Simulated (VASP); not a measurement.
# HgTe: elastic constants with PBEsol

The system is HgTe.

```xyz
2
Lattice="0.0000 3.2090 3.2090 3.2090 0.0000 3.2090 3.2090 3.2090 0.0000" Properties=species:S:1:pos:R:3 pbc="T T T"
Hg    0.0000    0.0000    0.0000
Te    4.8135    4.8135    4.8135
```

```json
{"Program": "VASP 6.6.1", "Task": "elastic constants", "Functional": "PBEsol", "Potentials or basis": "VASP PAW PBE potentials, release 64 (Hg, Te)", "Cutoff": "500 eV", "k mesh": "14 × 14 × 14", "Occupations": "fermi-dirac, width 0.08 eV", "Spin": "no spin polarisation", "Dipole correction": "no", "Ions in elastic constants": "relaxed", "Further INCAR settings": "ALGO = Normal; EDIFF = 1e-08; NBANDS = 16; IBRION = 6; POTIM = 0.015; NSW = 1; ISIF = 3"}
```

```json
{"Elastic constants C11, C12, C44": "62, 48, 20 GPa", "Voigt bulk modulus": "53 GPa", "Highest phonon frequency at Γ, LO-TO splitting left out": "122 cm⁻¹"}
```

Phonon frequencies in cm⁻¹ (negative: imaginary):
```tsv
q point	frequencies
(0.000, 0.000, 0.000)	0 0 0 122 122 122
```

Elastic tensor in Voigt notation (GPa, in the Cartesian axes of the cell as first typed):
```
62 48 48  0  0  0
48 62 48  0  0  0
48 48 62  0  0  0
 0  0  0 20  0  0
 0  0  0  0 20  0
 0  0  0  0  0 20
```

Clamped-ion elastic tensor (GPa):
```
62 48 48  0  0  0
48 62 48  0  0  0
48 48 62  0  0  0
 0  0  0 45  0  0
 0  0  0  0 45  0
 0  0  0  0  0 45
```

Wall time 79 min on 1 thread of Intel(R) Xeon(R) Platinum 8488C (Sapphire Rapids), with other jobs on the host, peak memory 1.2 GiB.

Note on the elastic constants: the cell is under a pressure of 2.1 GPa, the mean of the first three numbers on OUTCAR's first "in kB" line. By the convention of its IBRION = 6 tables, VASP leaves the pressure out of the nine constants of the upper-left block (C11, C12, …, C33). The slopes of stress against strain, which give the moduli and decide stability, include it. So 2.1 GPa was added to those nine, and the others, such as C44, are unchanged. That makes C11 62 GPa in place of 60, and the Voigt bulk modulus 53 GPa in place of 51.

Caveat: the cell is under stress, which shifts elastic constants; the PAW data sets were made with another functional, which shifts forces and pressure a little.
